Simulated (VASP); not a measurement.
# KCl (Fm-3m) in VASP: single point with PBE

Aim: the single point of KCl with PBE.

Program: VASP 6.6.1. These are calculated values, not measurements. Logs are shortened: lines on timing, memory, paths and dates and some standing lists are left out, and cuts for length are marked.

## (1) The cell of the first run

Symmetry: Fm-3m, No. 225, cubic system. Conventional cell: a = 6.073 Å, b = 6.073 Å, c = 6.073 Å, α = 90.00°, β = 90.00°, γ = 90.00°. K (site symmetry m-3m) has 6 Cl at 3.04 Å within 4.0 Å. Within 4.0 Å of Cl (site symmetry m-3m) lie 6 K at 3.04 Å.

## (2) Single point, PBE (27.99 Å³/atom)

Input file INCAR:

```
SYSTEM = KCl
ALGO = Normal
EDIFF = 1E-6
ENCUT = 500
GGA = PE
GGA_COMPAT = .FALSE.
ISIF = 2
ISMEAR = 0
LASPH = .TRUE.
LCHARG = .TRUE.
LELF = .TRUE.
LREAL = .FALSE.
LVHAR = .TRUE.
LWAVE = .FALSE.
NBANDS = 15
NELM = 120
PREC = Accurate
SIGMA = 0.01
```

Input file KPOINTS:

```
k-points
0
G
  4 4 4
  0 0 0
```

Input file POSCAR:

```
KCl
1.0
    0.0000000000      3.0363438005      3.0363438005
    3.0363438005      0.0000000000      3.0363438005
    3.0363438005      3.0363438005      0.0000000000
K Cl
1 1
Direct
    0.0000000000      0.0000000000      0.0000000000
    0.5000000000      0.5000000000      0.5000000000
```

Potentials or basis: VASP PAW PBE potentials, release 64 (K_sv, Cl).

Command:

```bash
$ cat potpaw_PBE.64/K_sv/POTCAR potpaw_PBE.64/Cl/POTCAR > POTCAR
$ mpirun -np 1 vasp_std > vasp.out
```

OUTCAR:

```text
SYSTEM = KCl
   EDIFF = 1E-6
   ENCUT = 500
   GGA = PE
   ISIF = 2
   ISMEAR = 0
   LASPH = .TRUE.
   LREAL = .FALSE.
   NELM = 120
   PREC = Accurate

 ion  position               nearest neighbor table
   1  0.000  0.000  0.000-   2 3.04   2 3.04   2 3.04   2 3.04   2 3.04   2 3.04
   2  0.500  0.500  0.500-   1 3.04   1 3.04   1 3.04   1 3.04   1 3.04   1 3.04

  LATTYP: Found a face centered cubic cell.
 ALAT       =     6.0726876010

  Lattice vectors:

 A1 = (   0.0000000000,   3.0363438005,   3.0363438005)
 A2 = (   3.0363438005,   0.0000000000,   3.0363438005)
 A3 = (   3.0363438005,   3.0363438005,   0.0000000000)

Analysis of symmetry for initial positions (statically):
=====================================================================
 Subroutine PRICEL returns:
 Original cell was already a primitive cell.

 Routine SETGRP: Setting up the symmetry group for a
 face centered cubic supercell.

 Subroutine GETGRP returns: Found 48 space group operations
 (whereof 48 operations were pure point group operations)
 out of a pool of 48 trial point group operations.

The static configuration has the point symmetry O_h .

Analysis of symmetry for dynamics (positions and initial velocities):
=====================================================================
 Subroutine PRICEL returns:
 Original cell was already a primitive cell.

 Routine SETGRP: Setting up the symmetry group for a
 face centered cubic supercell.

 Subroutine GETGRP returns: Found 48 space group operations
 (whereof 48 operations were pure point group operations)
 out of a pool of 48 trial point group operations.

The dynamic configuration has the point symmetry O_h .

 Subroutine INISYM returns: Found 48 space group operations
 (whereof 48 operations are pure point group operations),
 and found     1 'primitive' translations

----------------------------------------------------------------------------------------

                                     Primitive cell

  volume of cell :      55.9864

  direct lattice vectors                    reciprocal lattice vectors
     0.000000000  3.036343801  3.036343801    -0.164671734  0.164671734  0.164671734
     3.036343801  0.000000000  3.036343801     0.164671734 -0.164671734  0.164671734
     3.036343801  3.036343801  0.000000000     0.164671734  0.164671734 -0.164671734

  length of vectors
     4.294038583  4.294038583  4.294038583     0.285219811  0.285219811  0.285219811

  position of ions in fractional coordinates (direct lattice)
     0.000000000  0.000000000  0.000000000
     0.500000000  0.500000000  0.500000000

  ion indices of the primitive-cell ions
   primitive index   ion index
                 1           1
                 2           2

----------------------------------------------------------------------------------------

 KPOINTS: k-points

Automatic generation of k-mesh.
 Grid dimensions read from file:
 generate k-points for:    4    4    4

 Generating k-lattice:

  Cartesian coordinates                     Fractional coordinates (reciprocal lattice)
    -0.041167934  0.041167934  0.041167934     0.250000000  0.000000000  0.000000000
     0.041167934 -0.041167934  0.041167934     0.000000000  0.250000000  0.000000000
     0.041167934  0.041167934 -0.041167934     0.000000000  0.000000000  0.250000000

  Length of vectors
     0.071304953  0.071304953  0.071304953

  Shift w.r.t. Gamma in fractional coordinates (k-lattice)
     0.000000000  0.000000000  0.000000000

 Subroutine IBZKPT returns following result:
 ===========================================

 Found      8 irreducible k-points:

 Following reciprocal coordinates:
            Coordinates               Weight
  0.000000  0.000000  0.000000      1.000000
  0.250000  0.000000  0.000000      8.000000
  0.500000  0.000000  0.000000      4.000000
  0.250000  0.250000  0.000000      6.000000
  0.500000  0.250000  0.000000     24.000000
 -0.250000  0.250000  0.000000     12.000000
  0.500000  0.500000  0.000000      3.000000
 -0.250000  0.500000  0.250000      6.000000
   k-points           NKPTS =      8   k-points in BZ     NKDIM =      8   number of bands    NBANDS=     15
   number of dos      NEDOS =    301   number of ions     NIONS =      2
   total plane-waves  NPLWV =  32768
   dimension x,y,z NGX =    32 NGY =   32 NGZ =   32
   dimension x,y,z NGXF=    64 NGYF=   64 NGZF=   64
   ions per type =               1   1
   NGX,Y,Z   is equivalent  to a cutoff of  12.39, 12.39, 12.39 a.u.
   NGXF,Y,Z  is equivalent  to a cutoff of  24.78, 24.78, 24.78 a.u.
 SYSTEM =  KCl
   PREC   = accura    normal or accurate (medium, high low for compatibility)
   ISTART =      0    job   : 0-new  1-cont  2-samecut
   ICHARG =      2    charge: 1-file 2-atom 10-const
   ISPIN  =      1    spin polarized calculation?
   LNONCOLLINEAR =      F non collinear calculations
   LSORBIT =      F    spin-orbit coupling
   LASPH  =      T    aspherical Exc in radial PAW
   ENCUT  =  500.0 eV  36.75 Ry    6.06 a.u.   7.83  7.83  7.83*2*pi/ulx,y,z
   NELM   =    120;   NELMIN=  2; NELMDL= -5     # of ELM steps
   EDIFF  = 0.1E-05   stopping-criterion for ELM
   LREAL  =      F    real-space projection
   EDIFFG = 0.1E-04   stopping-criterion for IOM
   NSW    =      0    number of steps for IOM
   IBRION =     -1    ionic relax: 0-MD 1-quasi-New 2-CG
   NFREE  =      0    steps in history (QN), initial steepest desc. (CG)
   ISIF   =      2    stress and relaxation
   ISYM   =      2    0-nonsym 1-usesym 2-fastsym
   POTIM  = 0.5000    time-step for ionic-motion
   TEBEG  =    0.0;   TEEND  =   0.0 temperature during run
   PSTRESS=    0.0 pullay stress
   NELECT =      16.0000    total number of electrons
   NUPDOWN=      -1.0000    fix difference up-down
   EMIN   =  10.00;   EMAX   =-10.00  energy-range for DOS
   EFERMI =   0.00;   METHOD = LEGACY
   ISMEAR =     0;   SIGMA  =   0.01  broadening in eV -4-tet -1-fermi 0-gaus
   EFERMI_NEDOS =   21; number of points for ismear=-14 and -15
   IALGO  =     38    algorithm
   IMIX   =      4    mixing-type and parameters
     AMIX     =   0.40;   BMIX     =  1.00
     AMIX_MAG =   1.60;   BMIX_MAG =  1.00
  volume/ion in A,a.u.               =      27.99       188.91
  Fermi-wavevector in a.u.,A,eV,Ry     =   1.078335  2.037759 15.820954  1.162807
  Thomas-Fermi vector in A             =   2.214271
   LORBIT       =      0    0 simple, 1 ext, 2 COOP (PROOUT), +10 PAW based schemes
   GGA     = PE    functional components
   LHFCALC =     F    Hartree Fock is set to
   AEXX    =    0.0000 exact exchange contribution
   IVDW    =     0    specifies the selected vdW correction
   LEPSILON=     F    determine dielectric tensor
   LRPA    =     F    only Hartree local field effects (RPA)
 non-spin polarized calculation
 Gauss-broadening in eV      SIGMA  =   0.01
  energy-cutoff  :      500.00
  volume of cell :       55.99
 maximum number of plane-waves:      1428
   NGX = 15   NGY = 15   NGZ = 15

 number of electron      16.0000000 magnetization

 Free energy of the ion-electron system (eV)
  ---------------------------------------------------
  ext. energy  EPLUGINS =         0.00000000
  ---------------------------------------------------
  free energy    TOTEN  =        -6.72168051 eV

  energy without entropy =       -6.72168051  energy(sigma->0) =       -6.72168051

 E-fermi :  -1.3234     XC(G=0):  -7.9866

 val. band max:       -1.3776627124   @ k =   0.0000   0.0000   0.0000
 cond. band min:       4.2011770244   @ k =   0.0000   0.0000   0.0000
 fundamental gap:      5.5788397369
 Fermi energy:        -1.3233969325

 k-point     1 :       0.0000    0.0000    0.0000
  band No.  band energies     occupation
      1     -28.3335      2.00000
      2     -13.6291      2.00000
      3     -11.7950      2.00000
      4     -11.7950      2.00000
      5     -11.7950      2.00000
      6      -1.3777      2.00000
      7      -1.3777      2.00000
      8      -1.3777      2.00000
      9       4.2012      0.00000
     10       7.0377      0.00000
     11       7.0377      0.00000
     12       7.0377      0.00000
     13       7.9758      0.00000
     14       7.9758      0.00000
     15      11.9763      0.00000

 k-point     2 :       0.2500    0.0000    0.0000
  band No.  band energies     occupation
      1     -28.3242      2.00000
      2     -13.7572      2.00000
      3     -11.8010      2.00000
      4     -11.8010      2.00000
      5     -11.6302      2.00000
      6      -2.0770      2.00000
      7      -1.5975      2.00000
      8      -1.5975      2.00000
      9       5.5456      0.00000
     10       6.9118      0.00000
     11       7.8762      0.00000
     12       7.8762      0.00000
     13       8.9274      0.00000
     14       8.9274      0.00000
     15      12.9085      0.00000

 k-point     3 :       0.5000    0.0000    0.0000
  band No.  band energies     occupation
      1     -28.3149      2.00000
      2     -13.8691      2.00000
      3     -11.8068      2.00000
      4     -11.8068      2.00000
      5     -11.4799      2.00000
      6      -2.6318      2.00000
      7      -1.7990      2.00000
      8      -1.7990      2.00000
      9       6.5261      0.00000
     10       7.6430      0.00000
     11       9.4980      0.00000
     12       9.4980      0.00000
     13      10.4146      0.00000
     14      10.4146      0.00000
     15      11.2022      0.00000

 k-point     4 :       0.2500    0.2500    0.0000
  band No.  band energies     occupation
      1     -28.3214      2.00000
      2     -13.6914      2.00000
      3     -11.8367      2.00000
      4     -11.8367      2.00000
      5     -11.6962      2.00000
      6      -2.1379      2.00000
      7      -1.5240      2.00000
      8      -1.5240      2.00000
      9       5.7382      0.00000
     10       5.8137      0.00000
     11       8.4585      0.00000
     12       8.7273      0.00000
     13       8.7273      0.00000
     14       9.5964      0.00000
     15      12.3947      0.00000

 k-point     5 :       0.5000    0.2500    0.0000
  band No.  band energies     occupation
      1     -28.3123      2.00000
      2     -13.7047      2.00000
      3     -11.8917      2.00000
      4     -11.8431      2.00000
      5     -11.6794      2.00000
      6      -2.2605      2.00000
      7      -1.8495      2.00000
      8      -1.7104      2.00000
      9       6.0656      0.00000
     10       7.3837      0.00000
     11       9.2349      0.00000
     12       9.5697      0.00000
     13       9.5945      0.00000
     14      10.1037      0.00000
     15      10.9233      0.00000

 k-point     6 :      -0.2500    0.2500    0.0000
  band No.  band energies     occupation
      1     -28.3152      2.00000
      2     -13.7690      2.00000
      3     -11.8905      2.00000
      4     -11.8075      2.00000
      5     -11.5781      2.00000
      6      -2.3535      2.00000
      7      -1.7798      2.00000
      8      -1.7489      2.00000
      9       6.7107      0.00000
     10       6.9046      0.00000
     11       8.6007      0.00000
     12       8.7606      0.00000
     13       9.6008      0.00000
     14      10.7300      0.00000
     15      11.2558      0.00000

 k-point     7 :       0.5000    0.5000    0.0000
  band No.  band energies     occupation
      1     -28.3098      2.00000
      2     -13.5016      2.00000
      3     -12.0109      2.00000
      4     -11.8789      2.00000
      5     -11.8789      2.00000
      6      -2.1008      2.00000
      7      -1.6208      2.00000
      8      -1.6208      2.00000
      9       5.0408      0.00000
     10       7.4741      0.00000
     11       9.0540      0.00000
     12       9.3521      0.00000
     13       9.6905      0.00000
     14      10.7293      0.00000
     15      10.7293      0.00000

 k-point     8 :      -0.2500    0.5000    0.2500
  band No.  band energies     occupation
      1     -28.3095      2.00000
      2     -13.6254      2.00000
      3     -11.9448      2.00000
      4     -11.9448      2.00000
      5     -11.6767      2.00000
      6      -1.9750      2.00000
      7      -1.9054      2.00000
      8      -1.9054      2.00000
      9       6.8015      0.00000
     10       6.8015      0.00000
     11       8.5661      0.00000
     12       8.9702      0.00000
     13      10.7613      0.00000
     14      10.9873      0.00000
     15      11.2708      0.00000

------------------------ aborting loop because EDIFF is reached ----------------------------------------

  FORCE on cell =-STRESS in cart. coord.  units (eV):
  Direction    XX          YY          ZZ          XY          YZ          ZX
  --------------------------------------------------------------------------------------
  -------------------------------------------------------------------------------------
  Total        1.2320523      1.2320523      1.2320523     -0.0000000      0.0000000      0.0000000
  in kB       35.2579365     35.2579365     35.2579365     -0.0000000      0.0000000      0.0000000
  external PRESSURE =      35.2579365 kB  Pullay stress =       0.0000000 kB

 VOLUME and BASIS-vectors are now :
 -----------------------------------------------------------------------------
  energy-cutoff  :      500.00
  volume of cell :       55.99
      direct lattice vectors                 reciprocal lattice vectors
     0.000000000  3.036343801  3.036343801    -0.164671734  0.164671734  0.164671734
     3.036343801  0.000000000  3.036343801     0.164671734 -0.164671734  0.164671734
     3.036343801  3.036343801  0.000000000     0.164671734  0.164671734 -0.164671734

 POSITION                                       TOTAL-FORCE (eV/Angst)
 -----------------------------------------------------------------------------------
      0.00000      0.00000      0.00000         0.000000      0.000000      0.000000
      3.03634      3.03634      3.03634         0.000000      0.000000     -0.000000
 -----------------------------------------------------------------------------------
    total drift:                                0.000000     -0.000000     -0.000000

  FREE ENERGIE OF THE ION-ELECTRON SYSTEM (eV)
  ---------------------------------------------------
  free  energy   TOTEN  =        -6.7216805119 eV

  energy  without entropy=       -6.7216805119  energy(sigma->0) =       -6.72168051
```

Wall time 15 s (1 thread of Intel Xeon (Emerald Rapids), shared host); peak memory 0.17 GiB.

Results:

```yaml
Free_energy: -6.7217 eV
Pressure: 3.5 GPa
Band_gap_on_the_k_mesh: 5.58 eV
```

Caveat: the k points lie up to 0.45 Å⁻¹ apart.
